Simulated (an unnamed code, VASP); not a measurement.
**CuCl2: VASP beside the unnamed code**

```xyz
3
Lattice="0.0000 3.0439 3.0439 3.0439 0.0000 3.0439 3.0439 3.0439 0.0000" Properties=species:S:1:pos:R:3 pbc="T T T"
Cu    0.0000    0.0000    0.0000
Cl    1.5219    1.5219    1.5219
Cl    4.5658    4.5658    4.5658
```

Alike in both runs: task single point; functional PBE; k mesh 5 × 5 × 5; occupations gaussian, width 0.05 eV; collinear spin; Hubbard terms Cu d U = 6.0 eV, J = 0.7 eV.

```csv
,VASP,unnamed code
version,VASP 6.6.1,unnamed code
potentials or method,"VASP PAW PBE potentials, release 64 (Cu, Cl), cutoff 600 eV","scalar-relativistic, plane waves, PAW"
valence electrons in the cell,25,33
```

|  | VASP | unnamed code | unnamed code less VASP |
| --- | --- | --- | --- |
| gap on the k mesh at the Fermi level (eV) | none | none | - |
| pressure (GPa) | 2.3 | 3.0 | +0.73 |
| net moment per atom (μB) | 0.00 | 0.00 | -0.001 |

The programs project onto different local orbitals, so the same U acts differently, and such runs can settle in different states. A gap of «none» marks a metal or a gap that the smearing closes. VASP's potentials hold 25 valence electrons a cell and the unnamed code's 33, so a difference there can come from the potentials and not from the codes. The unnamed code's warnings: filled band counts differ across k points, seeded moment not kept.

Cost of the runs:

|  | VASP | unnamed code |
| --- | --- | --- |
| wall time | not given | 3.9 s |
| run on | 1 core | 2 threads |
| processor | Intel Xeon 6975P-C | Arm Neoverse N1 |
| launch command | `mpirun -np 1 vasp_std > vasp.out` | `dft run input.yaml --threads 2 --pin off --max-ram 3072MiB --backend cpu --events-out ev --progress --plain --runs-dir out` |

Each run was timed once on a host shared with other jobs, which can slow it. A run may also have computed things that aren't shown. The unnamed code was a development build. These times show the scale of the cost.
